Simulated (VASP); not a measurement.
# LiSi16 (a cell with a defect) in VASP: further runs

LiSi16 (a cell with a defect) is run at these levels: LDA; tasks: single point.

Program: VASP 6.6.1. These are calculated values, not measurements. Logs are shortened: lines on timing, memory, paths and dates and some standing lists are left out, and cuts for length are marked.

### Step 1. The cell of the first run

The cell holds a defect, 17 atoms: a = 7.679 Å, b = 7.679 Å, c = 7.679 Å, α = 60.00°, β = 60.00°, γ = 60.00°.

### Step 2. Single point, LDA, collinear spin, zero start

The input, INCAR:

```
PREC     = Accurate       # precision mode
ENCUT    = 520            # plane-wave cutoff, eV
EDIFF    = 1E-6           # SCF threshold, eV
ISMEAR   = 0              # smearing method
SIGMA    = 0.05           # smearing width, eV
LREAL    = Auto         
LASPH    = T              # aspherical terms in the spheres
NELM     = 150            # most SCF steps
ALGO     = Normal         # electronic algorithm
ISIF     = 2              # what is computed and relaxed
LWAVE    = F              # write WAVECAR
LCHARG   = F              # write CHGCAR
ISPIN    = 2              # spin polarisation
MAGMOM   = 0 0 0 0 0 0 0 0 0 0 0 0 0 0 0 0 0 # initial moments
LORBIT   = 11             # projections on sites
NBANDS   = 52             # bands
```

The input, KPOINTS:

```
Automatic mesh
0
Gamma
  2 2 2
```

The input, POSCAR:

```
LiSi16
1.0
    0.0000000000      5.4300000000      5.4300000000
    5.4300000000      0.0000000000      5.4300000000
    5.4300000000      5.4300000000      0.0000000000
Si Li
16 1
Direct
   -0.0033595764      0.0070680479      0.0002043278
    0.1154274401      0.1433171271      0.1211847145
   -0.0139030387      0.0055516575      0.5055205341
    0.1194233886      0.1256782689      0.6256476980
    0.0037315838      0.5097514733      0.0097203499
    0.1290477901      0.6323212707      0.1322905157
   -0.0033598527      0.5002348066      0.5070373849
    0.1154272560      0.6212156538      0.6432860037
    0.4998405157      0.0056458564     -0.0084182320
    0.6220874770      0.1256193370      0.1230848987
    0.4917460405     -0.0047167587      0.4952528545
    0.6144505525      0.1199873849      0.6199566298
    0.5035890424      0.5001162983      0.0000857274
    0.6377717311      0.6210853591      0.1210546041
    0.4998403315      0.4916127072      0.5056149171
    0.6220873849      0.6231151934      0.6255888582
    0.2779835175      0.7837468692      0.2837157459
```

Potentials or basis: VASP PAW LDA potentials, release 64 (Si, Li_sv).

Command:

```sh
cat potpaw_LDA.64/Si/POTCAR potpaw_LDA.64/Li_sv/POTCAR > POTCAR
mpirun -np 1 vasp_std > vasp.out
```

OUTCAR:

```text
PREC = Accurate
   ENCUT = 520
   EDIFF = 1E-6
   ISMEAR = 0
   LREAL = Auto
   LASPH = T
   NELM = 150
   ISIF = 2
   ISPIN = 2
   LORBIT = 11

 ion  position               nearest neighbor table
   1  0.997  0.007  0.000-  10 2.35   4 2.35   6 2.35   2 2.36
   2  0.115  0.143  0.121-   5 2.30  17 2.32   1 2.36   3 2.41   9 2.41
   3  0.986  0.006  0.506-  12 2.33   4 2.34   2 2.41   8 2.41  17 2.47
   4  0.119  0.126  0.626-  11 2.34   3 2.34   7 2.35   1 2.35
   5  0.004  0.510  0.010-  14 2.30   2 2.30   8 2.30   6 2.32
   6  0.129  0.632  0.132-   5 2.32  13 2.35   1 2.35   7 2.35  17 2.83
   7  0.997  0.500  0.507-  16 2.35   4 2.35   6 2.35   8 2.36
   8  0.115  0.621  0.643-   5 2.30  17 2.32   7 2.36   3 2.41  15 2.41
   9  0.500  0.006  0.992-  12 2.33  10 2.34   2 2.41  14 2.41  17 2.47
  10  0.622  0.126  0.123-  11 2.33   9 2.34  13 2.35   1 2.35
  11  0.492  0.995  0.495-  12 2.33  10 2.33  16 2.33   4 2.34
  12  0.614  0.120  0.620-  11 2.33   9 2.33  15 2.33   3 2.33
  13  0.504  0.500  0.000-  16 2.35  10 2.35   6 2.35  14 2.36
  14  0.638  0.621  0.121-   5 2.30  17 2.33  13 2.36  15 2.41   9 2.41
  15  0.500  0.492  0.506-  12 2.33  16 2.34   8 2.41  14 2.41  17 2.47
  16  0.622  0.623  0.626-  11 2.33  15 2.34  13 2.35   7 2.35
  17  0.278  0.784  0.284-   2 2.32   8 2.32  14 2.33   3 2.47   9 2.47  15 2.47   6 2.83

  LATTYP: Found a face centered cubic cell.
 ALAT       =    10.8600000000

  Lattice vectors:

 A1 = (   0.0000000000,   5.4300000000,   5.4300000000)
 A2 = (   5.4300000000,   0.0000000000,   5.4300000000)
 A3 = (   5.4300000000,   5.4300000000,   0.0000000000)

Analysis of symmetry for initial positions (statically):
=====================================================================
 Subroutine PRICEL returns:
 Original cell was already a primitive cell.

 Routine SETGRP: Setting up the symmetry group for a
 face centered cubic supercell.

 Subroutine GETGRP returns: Found  2 space group operations
 (whereof  1 operations were pure point group operations)
 out of a pool of 48 trial point group operations.

The static configuration has the point symmetry C_1 .
 The point group associated with its full space group is C_1h.

Analysis of symmetry for dynamics (positions and initial velocities):
=====================================================================
 Subroutine PRICEL returns:
 Original cell was already a primitive cell.

 Routine SETGRP: Setting up the symmetry group for a
 face centered cubic supercell.

 Subroutine GETGRP returns: Found  2 space group operations
 (whereof  1 operations were pure point group operations)
 out of a pool of 48 trial point group operations.

The dynamic configuration has the point symmetry C_1 .
 The point group associated with its full space group is C_1h.

Analysis of structural, dynamic, and magnetic symmetry:
=====================================================================
 Subroutine PRICEL returns:
 Original cell was already a primitive cell.

 Routine SETGRP: Setting up the symmetry group for a
 face centered cubic supercell.

 Subroutine GETGRP returns: Found  2 space group operations
 (whereof  1 operations were pure point group operations)
 out of a pool of 48 trial point group operations.

The overall configuration has the point symmetry C_1 .
 The point group associated with its full space group is C_1h.

 Subroutine INISYM returns: Found  2 space group operations
 (whereof  1 operations are pure point group operations),
 and found     1 'primitive' translations

----------------------------------------------------------------------------------------

                                     Primitive cell

  volume of cell :     320.2060

  direct lattice vectors                    reciprocal lattice vectors
     0.000000000  5.430000000  5.430000000    -0.092081031  0.092081031  0.092081031
     5.430000000  0.000000000  5.430000000     0.092081031 -0.092081031  0.092081031
     5.430000000  5.430000000  0.000000000     0.092081031  0.092081031 -0.092081031

  length of vectors
     7.679179644  7.679179644  7.679179644     0.159489025  0.159489025  0.159489025

  position of ions in fractional coordinates (direct lattice)
     0.996640424  0.007068048  0.000204328
     0.115427440  0.143317127  0.121184714
     0.986096961  0.005551657  0.505520534
     0.119423389  0.125678269  0.625647698
     0.003731584  0.509751473  0.009720350
     0.129047790  0.632321271  0.132290516
[... 9 lines left out ...]
     0.622087385  0.623115193  0.625588858
     0.277983517  0.783746869  0.283715746

  ion indices of the primitive-cell ions
   primitive index   ion index
                 1           1
[... 39 lines left out ...]
 ===========================================

 Found      6 irreducible k-points:

 Following reciprocal coordinates:
            Coordinates               Weight
  0.000000  0.000000  0.000000      1.000000
[... 45 lines left out ...]
  Fermi-wavevector in a.u.,A,eV,Ry     =   0.971904  1.836632 12.852022  0.944597
  Thomas-Fermi vector in A             =   2.102159
   LORBIT       =     11    0 simple, 1 ext, 2 COOP (PROOUT), +10 PAW based schemes
   GGA     = CA    functional components
   LHFCALC =     F    Hartree Fock is set to
   AEXX    =    0.0000 exact exchange contribution
   IVDW    =     0    specifies the selected vdW correction
   LEPSILON=     F    determine dielectric tensor
   LRPA    =     F    only Hartree local field effects (RPA)
 spin polarized calculation
 Gauss-broadening in eV      SIGMA  =   0.05
  energy-cutoff  :      520.00
  volume of cell :      320.21
 maximum number of plane-waves:      8646
 NGX is ok and might be reduce to    60

 number of electron      67.0000000 magnetization      -0.0000006

 number of electron      67.0000000 magnetization       0.0000024

 Free energy of the ion-electron system (eV)
  ---------------------------------------------------
  ext. energy  EPLUGINS =         0.00000000
  ---------------------------------------------------
  free energy    TOTEN  =       -95.63204725 eV

  energy without entropy =      -95.62417981  energy(sigma->0) =      -95.62811353

 E-fermi :   6.5310     XC(G=0):  -9.7155

 val. band max:        6.5299744500   @ k =   0.0000   0.0000   0.0000
 cond. band min:       6.6695988604   @ k =   0.0000   0.0000   0.0000
 fundamental gap:      0.1396244103
 Fermi energy:         6.5310012455

 spin component 1

 k-point     1 :       0.0000    0.0000    0.0000
  band No.  band energies     occupation
      1     -39.4655      1.00000
      2      -6.0168      1.00000
      3      -3.7760      1.00000
      4      -3.6973      1.00000
      5      -3.6973      1.00000
      6      -3.6665      1.00000
[... 277 lines left out ...]
     44      10.0986      0.00000
     45      10.1248      0.00000
 Fermi energy:         6.5310012455

 spin component 2

 k-point     1 :       0.0000    0.0000    0.0000
  band No.  band energies     occupation
      1     -39.4654      1.00000
      2      -6.0168      1.00000
      3      -3.7760      1.00000
      4      -3.6973      1.00000
      5      -3.6973      1.00000
      6      -3.6665      1.00000
[... 277 lines left out ...]
     44      10.0986      0.00000
     45      10.1248      0.00000
 [bands above 45 left out]

------------------------ aborting loop because EDIFF is reached ----------------------------------------

  FORCE on cell =-STRESS in cart. coord.  units (eV):
  Direction    XX          YY          ZZ          XY          YZ          ZX
  --------------------------------------------------------------------------------------
  -------------------------------------------------------------------------------------
  Total        0.5185288      0.5108178      0.5108178     -0.6092137     -0.5987185     -0.6092137
  in kB        2.5945017      2.5559191      2.5559191     -3.0482515     -2.9957375     -3.0482515
  external PRESSURE =       2.5687800 kB  Pullay stress =       0.0000000 kB

 VOLUME and BASIS-vectors are now :
 -----------------------------------------------------------------------------
  energy-cutoff  :      520.00
  volume of cell :      320.21
      direct lattice vectors                 reciprocal lattice vectors
     0.000000000  5.430000000  5.430000000    -0.092081031  0.092081031  0.092081031
     5.430000000  0.000000000  5.430000000     0.092081031 -0.092081031  0.092081031
     5.430000000  5.430000000  0.000000000     0.092081031  0.092081031 -0.092081031

 POSITION                                       TOTAL-FORCE (eV/Angst)
 -----------------------------------------------------------------------------------
      0.03949      5.41287      5.45014         0.021510      0.007181      0.015401
      1.43624      1.28480      1.40498         0.033566      0.006993      0.043765
      2.77512      8.09948      5.38465         0.003330      0.033660      0.033660
      4.07970      4.04574      1.33090         0.013580      0.030267      0.030267
      2.82073      0.07304      2.78821        -0.012115      0.023984      0.023984
      4.15184      1.41907      4.13423         0.024710      0.009505      0.009505
[... 9 lines left out ...]
      6.78046      6.77488      6.76145         0.028439      0.010605      0.021430
      5.79632      3.05003      5.76520        -0.358069     -0.351990     -0.351990
 -----------------------------------------------------------------------------------
    total drift:                                0.001368      0.004439      0.006284

  FREE ENERGIE OF THE ION-ELECTRON SYSTEM (eV)
  ---------------------------------------------------
  free  energy   TOTEN  =       -95.6320472502 eV

  energy  without entropy=      -95.6241798129  energy(sigma->0) =      -95.62811353

 total charge

# of ion       s       p       d       tot
------------------------------------------
    1        0.747   0.955   0.000   1.702
    2        0.753   0.964   0.000   1.717
    3        0.748   0.954   0.000   1.703
    4        0.748   0.961   0.000   1.709
    5        0.744   0.978   0.000   1.722
    6        0.746   0.970   0.000   1.716
[... 9 lines left out ...]
   16        0.748   0.961   0.000   1.709
   17        2.035   0.128   0.000   2.163
--------------------------------------------------
tot         14.006  15.511   0.000  29.517

 magnetization (x)

# of ion       s       p       d       tot
------------------------------------------
    1       -0.000   0.000   0.000  -0.000
    2        0.000   0.000   0.000   0.000
    3        0.000   0.000   0.000   0.000
    4        0.000  -0.000   0.000   0.000
    5        0.000   0.000   0.000   0.000
    6       -0.000  -0.000   0.000  -0.000
[... 9 lines left out ...]
   16        0.000  -0.000   0.000  -0.000
   17       -0.000  -0.000   0.000  -0.000
--------------------------------------------------
tot          0.000   0.000   0.000   0.000
```

Run time: 5.9 min. Hardware: 1 thread of Oxide Virtual Turin-like, shared host; peak memory 0.42 GiB.

What came out:

- Free energy: -95.6320 eV
- Largest force: 0.613 eV/Å
- Net moment: 0.00 μB per cell
- Valence electrons inside the program's atomic spheres: Si 1.70, 1.72, 1.71 (each value once); Li 2.16

Forces on the atoms (eV/Å):
```
Si   0.022  0.007  0.015
Si   0.034  0.007  0.044
Si   0.003  0.034  0.034
Si   0.014  0.030  0.030
Si  -0.012  0.024  0.024
Si   0.025  0.010  0.010
Si   0.022  0.015  0.007
Si   0.034  0.044  0.007
Si   0.029  0.045  0.001
Si   0.028  0.021  0.011
Si   0.039  0.026  0.026
Si   0.027  0.034  0.034
Si   0.015  0.023  0.023
Si   0.024  0.020  0.020
Si   0.029  0.001  0.045
Si   0.028  0.011  0.021
Li  -0.358 -0.352 -0.352
```

Levels at points of the mesh, in eV from the Fermi level:
Spin up:
```
           k point  band 30  band 31  band 32  band 33  band 34  band 35  band 36  band 37
(0.00, 0.00, 0.00)    -1.65    -0.63    -0.58    -0.58    -0.28    -0.07    -0.07     0.00
(0.50, 0.00, 0.00)    -1.41    -1.40    -1.35    -1.32     0.47     0.58     0.76     0.79
(0.00, 0.50, 0.00)    -1.41    -1.40    -1.36    -1.32     0.46     0.58     0.77     0.79
(0.50, 0.50, 0.50)    -1.38    -1.38    -1.32    -1.31     0.59     0.60     0.60     0.95
(0.50, 0.50, 0.00)    -1.98    -1.98    -1.90    -1.85     0.32     0.43     1.49     1.59
(0.00, 0.50, 0.50)    -1.98    -1.98    -1.90    -1.85     0.33     0.43     1.49     1.59
```
Spin down:
```tsv
k point	band 31	band 32	band 33	band 34	band 35	band 36
(0.00, 0.00, 0.00)	-0.63	-0.58	-0.58	-0.28	-0.07	-0.07
(0.50, 0.00, 0.00)	-1.40	-1.35	-1.32	0.47	0.58	0.76
(0.00, 0.50, 0.00)	-1.40	-1.36	-1.32	0.46	0.58	0.77
(0.50, 0.50, 0.50)	-1.38	-1.32	-1.31	0.59	0.60	0.60
(0.50, 0.50, 0.00)	-1.98	-1.90	-1.85	0.32	0.43	1.49
(0.00, 0.50, 0.50)	-1.98	-1.90	-1.85	0.33	0.43	1.49
```

Caveat: the k points lie up to 0.50 Å⁻¹ apart; the cutoff is under 1.25 times the usual one of these potentials, so pressure, stress and relaxed cells hold a basis-set (Pulay) error; no moment was typed at the start, so none could form.

### Step 3. Single point, LDA, collinear spin, zero start

The input, INCAR:

```
ALGO     = Normal         # electronic algorithm
EDIFF    = 1E-6           # SCF threshold, eV
ENCUT    = 520            # plane-wave cutoff, eV
GGA      = CA             # functional
ISIF     = 2              # what is computed and relaxed
ISMEAR   = 0              # smearing method
ISPIN    = 2              # spin polarisation
LASPH    = True           # aspherical terms in the spheres
LCHARG   = False          # write CHGCAR
LORBIT   = 11             # projections on sites
LREAL    = Auto         
LWAVE    = False          # write WAVECAR
MAGMOM   = 0 0 0 0 0 0 0 0 0 0 0 0 0 0 0 0 0 # initial moments
NBANDS   = 52             # bands
NELM     = 150            # most SCF steps
PREC     = Accurate       # precision mode
SIGMA    = 0.05           # smearing width, eV
```

The input, KPOINTS:

```
k-points
0
Gamma
  2 2 2
```

The input, POSCAR:

```
LiSi16
1.0
    0.0000000000      5.4300000000      5.4300000000
    5.4300000000      0.0000000000      5.4300000000
    5.4300000000      5.4300000000      0.0000000000
Si Li
16 1
Direct
   -0.0021399632      0.0029112339     -0.0014077348
    0.1162011050      0.1372362799      0.1194874770
   -0.0205360037      0.0057242173      0.5055533149
    0.1170575506      0.1244398711      0.6242693370
    0.0038774401      0.5071717311      0.0070011971
    0.1294611418      0.6303138122      0.1301427256
   -0.0021399632      0.4987627993      0.5027401473
    0.1162006446      0.6196581031      0.6370658379
    0.5023986188      0.0058120626     -0.0175151934
    0.6236101289      0.1244688766      0.1177441989
    0.4908565378     -0.0084530387      0.4913773481
    0.6125863720      0.1161593002      0.6159883978
    0.5019930939      0.4987131676     -0.0014571823
    0.6339038674      0.6196011050      0.1194303867
    0.5023984346      0.4826555249      0.5056415285
    0.6236103131      0.6179139963      0.6242987109
    0.3259184162      0.8293650092      0.3291944751
```

Potentials or basis: VASP PAW LDA potentials, release 64 (Si, Li_sv).

Command:

```sh
cat potpaw_LDA.64/Si/POTCAR potpaw_LDA.64/Li_sv/POTCAR > POTCAR
mpirun -np 1 vasp_std > vasp.out
```

Run time: 6.9 min. Hardware: 1 thread of Oxide Virtual Turin-like, shared host; peak memory 0.42 GiB.

The run converged. Its results:

```yaml
Free_energy: -95.4866 eV
Largest_force: 0.482 eV/Å
Net_moment: 0.00 μB per cell
Valence_electrons_inside_the_program's_atomic_spheres: Si 1.71, 1.72, 1.70 (each value once); Li 2.18
```

Forces in eV/Å, atoms in the order of the input:
```
Si  -0.017 -0.011 -0.023
Si  -0.033 -0.003 -0.016
Si   0.001 -0.041 -0.041
Si  -0.007 -0.016 -0.016
Si  -0.022 -0.018 -0.018
Si  -0.013 -0.023 -0.023
Si  -0.017 -0.023 -0.011
Si  -0.033 -0.016 -0.003
Si  -0.027 -0.018 -0.014
Si  -0.015 -0.023 -0.013
Si  -0.005 -0.018 -0.018
Si  -0.034 -0.002 -0.002
Si  -0.003 -0.019 -0.019
Si  -0.009 -0.024 -0.024
Si  -0.027 -0.014 -0.018
Si  -0.015 -0.013 -0.023
Li   0.275  0.280  0.280
```

Levels at points of the mesh, in eV from the Fermi level:
Spin up:
```csv
k point,band 29,band 30,band 31,band 32,band 33,band 34,band 35,band 36,band 37,band 38
"(0.00, 0.00, 0.00)",-1.76,-1.63,-0.63,-0.58,-0.58,-0.38,-0.08,-0.08,0.00,0.00
"(0.50, 0.00, 0.00)",-2.71,-1.41,-1.41,-1.37,-1.32,0.40,0.57,0.77,0.78,0.85
"(0.00, 0.50, 0.00)",-2.71,-1.41,-1.41,-1.37,-1.32,0.40,0.57,0.76,0.77,0.86
"(0.50, 0.50, 0.50)",-2.63,-1.38,-1.38,-1.32,-1.32,0.59,0.59,0.61,0.96,0.96
"(0.50, 0.50, 0.00)",-2.42,-2.00,-1.99,-1.91,-1.86,0.28,0.43,1.50,1.59,1.73
"(0.00, 0.50, 0.50)",-2.42,-2.00,-1.99,-1.91,-1.86,0.28,0.43,1.50,1.59,1.73
```
Spin down:
| k point | band 29 | band 30 | band 31 | band 32 | band 33 | band 34 | band 35 | band 36 | band 37 | band 38 |
| --- | --- | --- | --- | --- | --- | --- | --- | --- | --- | --- |
| (0.00, 0.00, 0.00) | -1.76 | -1.63 | -0.63 | -0.58 | -0.58 | -0.38 | -0.08 | -0.08 | 0.00 | 0.00 |
| (0.50, 0.00, 0.00) | -2.71 | -1.41 | -1.41 | -1.37 | -1.32 | 0.40 | 0.57 | 0.77 | 0.78 | 0.85 |
| (0.00, 0.50, 0.00) | -2.71 | -1.41 | -1.41 | -1.37 | -1.32 | 0.40 | 0.57 | 0.76 | 0.77 | 0.86 |
| (0.50, 0.50, 0.50) | -2.63 | -1.38 | -1.38 | -1.32 | -1.32 | 0.59 | 0.59 | 0.61 | 0.96 | 0.96 |
| (0.50, 0.50, 0.00) | -2.42 | -2.00 | -1.99 | -1.91 | -1.86 | 0.28 | 0.43 | 1.50 | 1.59 | 1.73 |
| (0.00, 0.50, 0.50) | -2.42 | -2.00 | -1.99 | -1.91 | -1.86 | 0.28 | 0.43 | 1.50 | 1.59 | 1.73 |

Caveat: the k points lie up to 0.50 Å⁻¹ apart; the cutoff is under 1.25 times the usual one of these potentials, so pressure, stress and relaxed cells hold a basis-set (Pulay) error; no moment was typed at the start, so none could form.
